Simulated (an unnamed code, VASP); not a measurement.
Tl2Pb: VASP beside the unnamed code

```
Tl Pb
1.0
     5.13362    0.00000    0.00000
    -2.56681    4.44584    0.00000
     0.00000    0.00000    3.61080
Tl Pb
2 1
Cartesian
  0.0000 2.9639 1.8054
  2.5668 1.4819 1.8054
  0.0000 0.0000 0.0000
```

Alike in both runs: task relaxation of cell and atoms; functional PBE; k mesh 6 × 6 × 6; occupations gaussian, width 0.1 eV; no spin polarisation.

|  | VASP | unnamed code |
| --- | --- | --- |
| version | VASP 6.6.1 | unnamed code |
| potentials or method | VASP PAW PBE potentials, release 64 (Tl_d, Pb_d) | scalar-relativistic, plane waves, PAW |
| plane-wave cutoff (eV) | 600 | 420 |
| valence electrons in the cell | 40 | 40 |

```csv
,VASP,unnamed code,unnamed code less VASP
"gap on the k mesh at the Fermi level, each at its own relaxed structure (eV)",none,none,-
relaxed volume (Å³/atom),31.96,31.80,-0.159
relaxed length of the cell vector where the two differ most in proportion (Å),5.706,5.681,-0.0251
```

A gap of «none» marks a metal or a gap that the smearing closes.

Spin-orbit coupling is off throughout. Noted on VASP's run: the volume moved by over 15 %.

Time and hardware:

- unnamed code: 15 s of wall time on 1 thread of an Intel Xeon Platinum 8375C (Ice Lake), started by `dft run input.yaml --threads 1 --pin off --max-ram 2560MiB --backend cpu --events-out ev --progress --plain --runs-dir out`.

Each run was timed once on a shared host, so it is rough. The unnamed code's time covers its whole relaxation, of 6 steps. The unnamed code was a development build.
